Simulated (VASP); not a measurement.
# Rb (Fd-3m) in VASP: a series of runs

Runs on Rb. Level: revPBE. Tasks: single point.

Everything below comes from runs of VASP 6.6.1. Logs are shortened: lines on timing, memory, paths and dates and some standing lists are left out, and cuts for length are marked.

## (1) The cell of the first run

The structure is cubic, space group Fd-3m (No. 227). The conventional cell has a = 10.779 Å, b = 10.779 Å, c = 10.779 Å, α = 90.00°, β = 90.00°, γ = 90.00°.

This isn't the form of Rb at room conditions, which is bcc.

## (2) Single point, revPBE

File INCAR:

```
  PREC = Accurate
  ENCUT = 520
  EDIFF = 1E-6
  ISMEAR = -1
  SIGMA = 0.1
  LREAL = False
  LASPH = True
  NELM = 80
  ALGO = Normal
  ISIF = 2
  LWAVE = False
  LCHARG = False
  GGA = RE
  NBANDS = 16
```

File KPOINTS:

```
Automatic mesh
0
Gamma
  6 6 6
```

File POSCAR:

```
Rb
1.0
    0.0000000000      5.3895804286      5.3895804286
    5.3895804286      0.0000000000      5.3895804286
    5.3895804286      5.3895804286      0.0000000000
Rb
2
Direct
    0.1250000000      0.1250000000      0.1250000000
    0.8750000000      0.8750000000      0.8750000000
```

Potentials or basis: VASP PAW PBE potentials, release 64 (Rb_sv).

The run is started by

```bash
cat potpaw_PBE.64/Rb_sv/POTCAR > POTCAR
mpirun -np 1 vasp_std > vasp.out
```

OUTCAR:

```text
PREC = Accurate
   ENCUT = 520
   EDIFF = 1E-6
   ISMEAR = -1
   LREAL = False
   LASPH = True
   NELM = 80
   ISIF = 2
   GGA = RE

 ion  position               nearest neighbor table
   1  0.125  0.125  0.125-   2 4.67   2 4.67   2 4.67   2 4.67
   2  0.875  0.875  0.875-   1 4.67   1 4.67   1 4.67   1 4.67

  LATTYP: Found a face centered cubic cell.
 ALAT       =    10.7791608572

  Lattice vectors:

 A1 = (   0.0000000000,   5.3895804286,   5.3895804286)
 A2 = (   5.3895804286,   0.0000000000,   5.3895804286)
 A3 = (   5.3895804286,   5.3895804286,   0.0000000000)

Analysis of symmetry for initial positions (statically):
=====================================================================
 Subroutine PRICEL returns:
 Original cell was already a primitive cell.

 Routine SETGRP: Setting up the symmetry group for a
 face centered cubic supercell.

 Subroutine GETGRP returns: Found 48 space group operations
 (whereof 12 operations were pure point group operations)
 out of a pool of 48 trial point group operations.

The static configuration has the point symmetry D_3d.
 The point group associated with its full space group is O_h .

Analysis of symmetry for dynamics (positions and initial velocities):
=====================================================================
 Subroutine PRICEL returns:
 Original cell was already a primitive cell.

 Routine SETGRP: Setting up the symmetry group for a
 face centered cubic supercell.

 Subroutine GETGRP returns: Found 48 space group operations
 (whereof 12 operations were pure point group operations)
 out of a pool of 48 trial point group operations.

The dynamic configuration has the point symmetry D_3d.
 The point group associated with its full space group is O_h .

 Subroutine INISYM returns: Found 48 space group operations
 (whereof 12 operations are pure point group operations),
 and found     1 'primitive' translations

----------------------------------------------------------------------------------------

                                     Primitive cell

  volume of cell :     313.1085

  direct lattice vectors                    reciprocal lattice vectors
     0.000000000  5.389580429  5.389580429    -0.092771600  0.092771600  0.092771600
     5.389580429  0.000000000  5.389580429     0.092771600 -0.092771600  0.092771600
     5.389580429  5.389580429  0.000000000     0.092771600  0.092771600 -0.092771600

  length of vectors
     7.622017738  7.622017738  7.622017738     0.160685125  0.160685125  0.160685125

  position of ions in fractional coordinates (direct lattice)
     0.125000000  0.125000000  0.125000000
     0.875000000  0.875000000  0.875000000

  ion indices of the primitive-cell ions
   primitive index   ion index
                 1           1
                 2           2

----------------------------------------------------------------------------------------

 KPOINTS: Automatic mesh

Automatic generation of k-mesh.
 Grid dimensions read from file:
 generate k-points for:    6    6    6

 Generating k-lattice:

  Cartesian coordinates                     Fractional coordinates (reciprocal lattice)
    -0.015461933  0.015461933  0.015461933     0.166666667  0.000000000  0.000000000
     0.015461933 -0.015461933  0.015461933     0.000000000  0.166666667  0.000000000
     0.015461933  0.015461933 -0.015461933     0.000000000  0.000000000  0.166666667

  Length of vectors
     0.026780854  0.026780854  0.026780854

  Shift w.r.t. Gamma in fractional coordinates (k-lattice)
     0.000000000  0.000000000  0.000000000

 Subroutine IBZKPT returns following result:
 ===========================================

 Found     16 irreducible k-points:

 Following reciprocal coordinates:
            Coordinates               Weight
  0.000000  0.000000  0.000000      1.000000
  0.166667  0.000000  0.000000      8.000000
  0.333333  0.000000  0.000000      8.000000
  0.500000  0.000000  0.000000      4.000000
  0.166667  0.166667  0.000000      6.000000
  0.333333  0.166667  0.000000     24.000000
[... 8 lines left out ...]
 -0.333333  0.333333  0.166667     24.000000
 -0.333333  0.500000  0.166667     12.000000
   k-points           NKPTS =     16   k-points in BZ     NKDIM =     16   number of bands    NBANDS=     16
   number of dos      NEDOS =    301   number of ions     NIONS =      2
   total plane-waves  NPLWV = 216000
   dimension x,y,z NGX =    60 NGY =   60 NGZ =   60
   dimension x,y,z NGXF=   120 NGYF=  120 NGZF=  120
   ions per type =               2
   NGX,Y,Z   is equivalent  to a cutoff of  13.09, 13.09, 13.09 a.u.
   NGXF,Y,Z  is equivalent  to a cutoff of  26.17, 26.17, 26.17 a.u.
 SYSTEM =  unknown system
   PREC   = accura    normal or accurate (medium, high low for compatibility)
   ISTART =      0    job   : 0-new  1-cont  2-samecut
   ICHARG =      2    charge: 1-file 2-atom 10-const
   ISPIN  =      1    spin polarized calculation?
   LNONCOLLINEAR =      F non collinear calculations
   LSORBIT =      F    spin-orbit coupling
   LASPH  =      T    aspherical Exc in radial PAW
   ENCUT  =  520.0 eV  38.22 Ry    6.18 a.u.  14.17 14.17 14.17*2*pi/ulx,y,z
   NELM   =     80;   NELMIN=  2; NELMDL= -5     # of ELM steps
   EDIFF  = 0.1E-05   stopping-criterion for ELM
   LREAL  =      F    real-space projection
   EDIFFG = 0.1E-04   stopping-criterion for IOM
   NSW    =      0    number of steps for IOM
   IBRION =     -1    ionic relax: 0-MD 1-quasi-New 2-CG
   NFREE  =      0    steps in history (QN), initial steepest desc. (CG)
   ISIF   =      2    stress and relaxation
   ISYM   =      2    0-nonsym 1-usesym 2-fastsym
   POTIM  = 0.5000    time-step for ionic-motion
   TEBEG  =    0.0;   TEEND  =   0.0 temperature during run
   PSTRESS=    0.0 pullay stress
   NELECT =      18.0000    total number of electrons
   NUPDOWN=      -1.0000    fix difference up-down
   EMIN   =  10.00;   EMAX   =-10.00  energy-range for DOS
   EFERMI =   0.00;   METHOD = LEGACY
   ISMEAR =    -1;   SIGMA  =   0.10  broadening in eV -4-tet -1-fermi 0-gaus
   EFERMI_NEDOS =   21; number of points for ismear=-14 and -15
   IALGO  =     38    algorithm
   IMIX   =      4    mixing-type and parameters
     AMIX     =   0.40;   BMIX     =  1.00
     AMIX_MAG =   1.60;   BMIX_MAG =  1.00
  volume/ion in A,a.u.               =     156.55      1056.48
  Fermi-wavevector in a.u.,A,eV,Ry     =   0.631831  1.193987  5.431582  0.399210
  Thomas-Fermi vector in A             =   1.694940
   LORBIT       =      0    0 simple, 1 ext, 2 COOP (PROOUT), +10 PAW based schemes
   GGA     = RE    functional components
   LHFCALC =     F    Hartree Fock is set to
   AEXX    =    0.0000 exact exchange contribution
   IVDW    =     0    specifies the selected vdW correction
   LEPSILON=     F    determine dielectric tensor
   LRPA    =     F    only Hartree local field effects (RPA)
 non-spin polarized calculation
  energy-cutoff  :      520.00
  volume of cell :      313.11
 maximum number of plane-waves:      8468
 NGX is ok and might be reduce to    60

 number of electron      18.0000000 magnetization

 Free energy of the ion-electron system (eV)
  ---------------------------------------------------
  ext. energy  EPLUGINS =         0.00000000
  ---------------------------------------------------
  free energy    TOTEN  =        -1.19135716 eV

  energy without entropy =       -1.13297426  energy(sigma->0) =       -1.16216571

 E-fermi :  -0.7719     XC(G=0):  -4.1232

 val. band max:       -0.9986628519   @ k =  -0.3333   0.3333   0.1667
 cond. band min:      -0.7636187596   @ k =   0.5000   0.5000   0.0000
 fundamental gap:      0.2350440923
 Fermi energy:        -0.7718645073

 k-point     1 :       0.0000    0.0000    0.0000
  band No.  band energies     occupation
      1     -30.1766      2.00000
      2     -30.1693      2.00000
      3     -14.2845      2.00000
      4     -14.2845      2.00000
      5     -14.2845      2.00000
      6     -14.2314      2.00000
[... 8 lines left out ...]
     15       1.4585      0.00000
     16       1.4593      0.00000

 k-point     2 :       0.1667    0.0000    0.0000
  band No.  band energies     occupation
      1     -30.1762      2.00000
      2     -30.1696      2.00000
      3     -14.2859      2.00000
      4     -14.2859      2.00000
      5     -14.2839      2.00000
      6     -14.2323      2.00000
[... 8 lines left out ...]
     15       1.4146      0.00000
     16       1.5998      0.00000

 k-point     3 :       0.3333    0.0000    0.0000
  band No.  band energies     occupation
      1     -30.1753      2.00000
      2     -30.1705      2.00000
      3     -14.2885      2.00000
      4     -14.2885      2.00000
      5     -14.2827      2.00000
      6     -14.2340      2.00000
[... 8 lines left out ...]
     15       1.3345      0.00000
     16       1.8693      0.00000

 k-point     4 :       0.5000    0.0000    0.0000
  band No.  band energies     occupation
      1     -30.1747      2.00000
      2     -30.1711      2.00000
      3     -14.2897      2.00000
      4     -14.2897      2.00000
      5     -14.2820      2.00000
      6     -14.2349      2.00000
[... 8 lines left out ...]
     15       1.2977      0.00000
     16       2.0402      0.00000
[... 172 lines left out ...]
 k-point    14 :       0.5000    0.3333    0.1667
  band No.  band energies     occupation
      1     -30.1745      2.00000
      2     -30.1713      2.00000
      3     -14.2939      2.00000
      4     -14.2917      2.00000
      5     -14.2720      2.00000
      6     -14.2447      2.00000
[... 8 lines left out ...]
     15       1.5516      0.00000
     16       1.9511      0.00000

 k-point    15 :      -0.3333    0.3333    0.1667
  band No.  band energies     occupation
      1     -30.1738      2.00000
      2     -30.1720      2.00000
      3     -14.2952      2.00000
      4     -14.2929      2.00000
      5     -14.2679      2.00000
      6     -14.2488      2.00000
[... 8 lines left out ...]
     15       1.6752      0.00000
     16       1.9012      0.00000

 k-point    16 :      -0.3333    0.5000    0.1667
  band No.  band energies     occupation
      1     -30.1729      2.00000
      2     -30.1729      2.00000
      3     -14.2949      2.00000
      4     -14.2949      2.00000
      5     -14.2584      2.00000
      6     -14.2584      2.00000
[... 8 lines left out ...]
     15       1.8599      0.00000
     16       1.8599      0.00000

------------------------ aborting loop because EDIFF is reached ----------------------------------------

  FORCE on cell =-STRESS in cart. coord.  units (eV):
  Direction    XX          YY          ZZ          XY          YZ          ZX
  --------------------------------------------------------------------------------------
  -------------------------------------------------------------------------------------
  Total       -0.0036846     -0.0036846     -0.0036846      0.0000000      0.0000000      0.0000000
  in kB       -0.0188541     -0.0188541     -0.0188541      0.0000000      0.0000000      0.0000000
  external PRESSURE =      -0.0188541 kB  Pullay stress =       0.0000000 kB

 VOLUME and BASIS-vectors are now :
 -----------------------------------------------------------------------------
  energy-cutoff  :      520.00
  volume of cell :      313.11
      direct lattice vectors                 reciprocal lattice vectors
     0.000000000  5.389580429  5.389580429    -0.092771600  0.092771600  0.092771600
     5.389580429  0.000000000  5.389580429     0.092771600 -0.092771600  0.092771600
     5.389580429  5.389580429  0.000000000     0.092771600  0.092771600 -0.092771600

 POSITION                                       TOTAL-FORCE (eV/Angst)
 -----------------------------------------------------------------------------------
      1.34740      1.34740      1.34740        -0.000000     -0.000000     -0.000000
      9.43177      9.43177      9.43177         0.000000      0.000000      0.000000
 -----------------------------------------------------------------------------------
    total drift:                               -0.000000      0.000000     -0.000000

  FREE ENERGIE OF THE ION-ELECTRON SYSTEM (eV)
  ---------------------------------------------------
  free  energy   TOTEN  =        -1.1913571552 eV

  energy  without entropy=       -1.1329742630  energy(sigma->0) =       -1.16216571
```

Wall time 3.3 min (1 thread of Oxide Virtual Turin-like, shared host); peak memory 0.44 GiB.

What came out:

```yaml
Free_energy: -1.1914 eV
Pressure: 0.0 GPa
Band_gap_on_the_k_mesh: zero (bands 9 and 10 overlap by 0.08 eV)
```

Caveat: the PAW data sets were made with another functional, which shifts forces and pressure a little.

## (3) Single point, revPBE (156.55 Å³/atom)

File INCAR:

```
SYSTEM = Rb
PREC = Accurate
ENCUT = 520
EDIFF = 1E-7
ISMEAR = -1
SIGMA = 0.1
LREAL = .False.
LASPH = .True.
NELM = 60
ALGO = Normal
ISIF = 2
LWAVE = .False.
LCHARG = .False.
GGA = RE
NBANDS = 16
```

File KPOINTS:

```
Automatic mesh
0
Gamma
  6 6 6
  0 0 0
```

POSCAR is that of step 2.

Potentials or basis: VASP PAW PBE potentials, release 64 (Rb_sv).

The run is started by

```bash
cat potpaw_PBE.64/Rb_sv/POTCAR > POTCAR
mpirun -np 1 vasp_std > vasp.out
```

It took 3.5 min on 1 thread of Oxide Virtual Turin-like, shared host; peak memory 0.46 GiB.

Results (log left out):

```yaml
Free_energy: -1.1914 eV
Pressure: 0.0 GPa
Band_gap_on_the_k_mesh: zero (bands 9 and 10 overlap by 0.08 eV)
```

Levels at points of the mesh, in eV from the Fermi level:
| k point | band 5 | band 6 | band 7 | band 8 | band 9 | band 10 | band 11 | band 12 | band 13 | band 14 |
| --- | --- | --- | --- | --- | --- | --- | --- | --- | --- | --- |
| (0.00, 0.00, 0.00) | -13.51 | -13.46 | -13.46 | -13.46 | -1.38 | 1.96 | 1.96 | 1.96 | 2.23 | 2.23 |
| (0.50, 0.00, 0.00) | -13.51 | -13.46 | -13.45 | -13.45 | -0.55 | 0.01 | 1.77 | 1.77 | 1.91 | 2.07 |
| (0.50, 0.50, 0.00) | -13.49 | -13.49 | -13.45 | -13.45 | 0.01 | 0.01 | 1.13 | 1.13 | 1.47 | 1.47 |

Caveat: the PAW data sets were made with another functional, which shifts forces and pressure a little.

(Part 1 of 2 ends here.)

The gap in the log of VASP goes by the Fermi energy; the results here count the filled bands.